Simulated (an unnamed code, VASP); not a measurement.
# Two plane-wave programs on CsI

```xyz
2
Lattice="0.0000 4.0311 4.0311 4.0311 0.0000 4.0311 4.0311 4.0311 0.0000" Properties=species:S:1:pos:R:3 pbc="T T T"
Cs    0.0000    0.0000    0.0000
I     4.0311    4.0311    4.0311
```

Alike in both runs: task single point; functional PBE; k mesh 4 × 4 × 4; occupations gaussian, width 0.1 eV; no spin polarisation.

|  | VASP | unnamed code |
| --- | --- | --- |
| version | VASP 6.6.1 | unnamed code |
| potentials or method | VASP PAW PBE potentials, release 64 (Cs_sv, I), cutoff 500 eV | scalar-relativistic, plane waves, PAW |
| valence electrons in the cell | 16 | 26 |

VASP gave:

```
gap on the k mesh at the Fermi level (eV) : 3.71
least direct gap on the mesh (eV)         : 3.71
pressure (GPa)                            : -0.5
```

Task: Which values does the unnamed code return?

Result: gap on the k mesh at the Fermi level (eV): 3.72; least direct gap on the mesh (eV): 3.72; pressure (GPa): -0.5.

VASP's potentials hold 16 valence electrons a cell and the unnamed code's 26, so a difference there can come from the potentials and not from the codes.

Spin-orbit coupling is off throughout.

Run times:

- unnamed code: 3.3 s of wall time on 1 thread (processor not recorded), started by `dft run input.yaml --threads 1 --pin off --max-ram 1331MiB --backend cpu --events-out ev --progress --plain --runs-dir out`.

Each time is that of a single run on a shared host, so it is rough. A run may also have computed things that aren't shown. The unnamed code was a development build. These times show the scale of the cost.
